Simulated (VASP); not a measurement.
Crystal: Al2Co.

```
Al Co
1.0
    -2.02744    2.02744    5.09618
     2.02744   -2.02744    5.09618
     2.02744    2.02744   -5.09618
Al Co
4 2
Direct
  0.20660 0.20660 0.00000
  0.95660 0.45660 0.50000
  0.54340 0.04340 0.50000
  0.79340 0.79340 0.00000
  0.00000 0.00000 0.00000
  0.75000 0.25000 0.50000
```

```yaml
Program: VASP 6.6.1
Task: relaxation of cell and atoms
Functional: PBE
Potentials_or_basis: VASP PAW PBE potentials, release 64 (Al, Co)
Cutoff: 600 eV
k_mesh: 6 × 6 × 6
Occupations: gaussian, width 0.1 eV
Spin: no spin polarisation
```

At the start: pressure 46.4 GPa; volume 13.97 Å³/atom.

Problem. How do energy, volume and symmetry change on relaxing?

Solution. Over 36 steps the energy falls by 617.1 meV/atom and the volume is 15.36 Å³/atom (+10.0 %); space group I4_1/amd (No. 141, to 0.1 Å) before and after.

The path:
```csv
step,energy change (eV),largest force (eV/Å),pressure (GPa),volume (Å³)
1,0.0000,1.7735,46.38,83.79
2,-2.1094,0.5109,-11.37,143.00
3,-3.4530,0.0649,-0.31,113.69
4,-3.4531,0.0466,0.22,113.03
5,-3.4730,0.1238,-0.03,113.22
6,-3.4737,0.1615,0.03,113.26
7,-3.4782,0.1448,-0.22,113.35
8,-3.4882,0.0965,-0.87,113.61
9,-3.4919,0.0114,-1.96,114.12
10,-3.4930,0.0401,-1.55,113.95
11,-3.4948,0.0384,-1.57,113.80
12,-3.4998,0.0341,-1.38,113.34
13,-3.5084,0.0279,-1.08,112.44
14,-3.5206,0.0266,-0.51,110.64
15,-3.5398,0.0645,0.64,107.04
16,-3.5405,0.2318,3.46,99.88
17,-3.5493,0.1678,2.35,102.50
18,-3.5543,0.1600,2.36,102.18
19,-3.5672,0.1476,2.09,101.20
20,-3.5914,0.1725,1.47,99.21
21,-3.6678,0.2390,0.44,95.04
22,-3.4046,0.1656,4.21,85.90
23,-3.6262,0.4738,1.61,93.70
24,-3.6270,0.3727,2.34,89.90
25,-3.6360,0.4336,1.90,90.81
26,-3.6322,0.4027,2.15,90.30
27,-3.6393,0.1534,1.50,89.65
28,-3.6414,0.2372,1.65,89.86
29,-3.6564,0.2075,1.31,90.25
30,-3.6876,0.1238,0.41,91.41
31,-3.6989,0.0408,-1.03,93.67
32,-3.7009,0.0032,-0.66,93.10
33,-3.7009,0.0115,-0.66,93.00
34,-3.7009,0.0181,-0.60,92.90
35,-3.7020,0.0166,-0.38,92.64
36,-3.7024,0.0129,0.23,92.19
```

Final structure:
```cif
data_structure
_symmetry_space_group_name_H-M 'P 1'
_symmetry_Int_Tables_number 1
_cell_length_a 5.3665
_cell_length_b 5.3665
_cell_length_c 5.3665
_cell_angle_alpha 128.446
_cell_angle_beta 128.446
_cell_angle_gamma 75.903
_cell_volume 92.19
loop_
_atom_site_label
_atom_site_type_symbol
_atom_site_fract_x
_atom_site_fract_y
_atom_site_fract_z
_atom_site_occupancy
Al1 Al 0.27965 0.27965 0.00000 1
Al2 Al 0.02965 0.52965 0.50000 1
Al3 Al 0.47035 0.97035 0.50000 1
Al4 Al 0.72035 0.72035 0.00000 1
Co1 Co 0.00000 0.00000 0.00000 1
Co2 Co 0.75000 0.25000 0.50000 1
```

Caveat: the run has no spin polarisation.

The PBE cell relaxation behind this (6 atoms in its input) needed 18 min of wall time on one MPI rank of Intel Xeon 6975P-C (Granite Rapids). The command was `mpirun -np 1 vasp_std > vasp.out`. The host was shared with other jobs, which can slow a run.
